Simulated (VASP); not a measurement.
Here is a VASP 6.6.1 calculation.

INCAR

```
  ALGO = Normal
  EDIFF = 1E-6
  ENCUT = 600
  GGA = PE
  GGA_COMPAT = False
  ISIF = 2
  ISMEAR = 0
  IVDW = 12
  LASPH = True
  LCHARG = False
  LREAL = False
  LWAVE = False
  NBANDS = 33
  NELM = 120
  PREC = Accurate
  SIGMA = 0.02
```

KPOINTS

```
k-points
0
Gamma
  10 10 10
```

The input POSCAR:

```
TiO2
1.0
   -1.9029088378      1.9029088378      4.8816356690
    1.9029088378     -1.9029088378      4.8816356690
    1.9029088378      1.9029088378     -4.8816356690
Ti O
2 4
Direct
    0.0000000000      0.0000000000      0.0000000000
    0.7500000000      0.2500000000      0.5000000000
    0.2057683297      0.2057683297      0.0000000000
    0.9557683297      0.4557683297      0.5000000000
    0.5442316703      0.0442316703      0.5000000000
    0.7942316703      0.7942316703      0.0000000000
```

Potentials or basis: VASP PAW PBE potentials, release 64 (Ti_sv, O).

The run is started by

```console
$ cat potpaw_PBE.64/Ti_sv/POTCAR potpaw_PBE.64/O/POTCAR > POTCAR
$ mpirun -np 1 vasp_std > vasp.out
```

(1) What does it give for the largest force?

(2) Estimate the band gap on the k mesh.

(3) Predict the pressure.

(4) What does it give for the dispersion energy per atom?

Results:

(1) 0.016 eV/Å.

(2) 2.11 eV (least direct gap 2.39 eV).

(3) -4.5 GPa.

(4) -0.217 eV.

Caveat: the cell stands under tension.

Time and hardware: the PBE+D3(BJ) single point behind this (6 atoms in its input) needed 20 min on one MPI rank of virtual AMD Turin. The host was shared with other jobs.
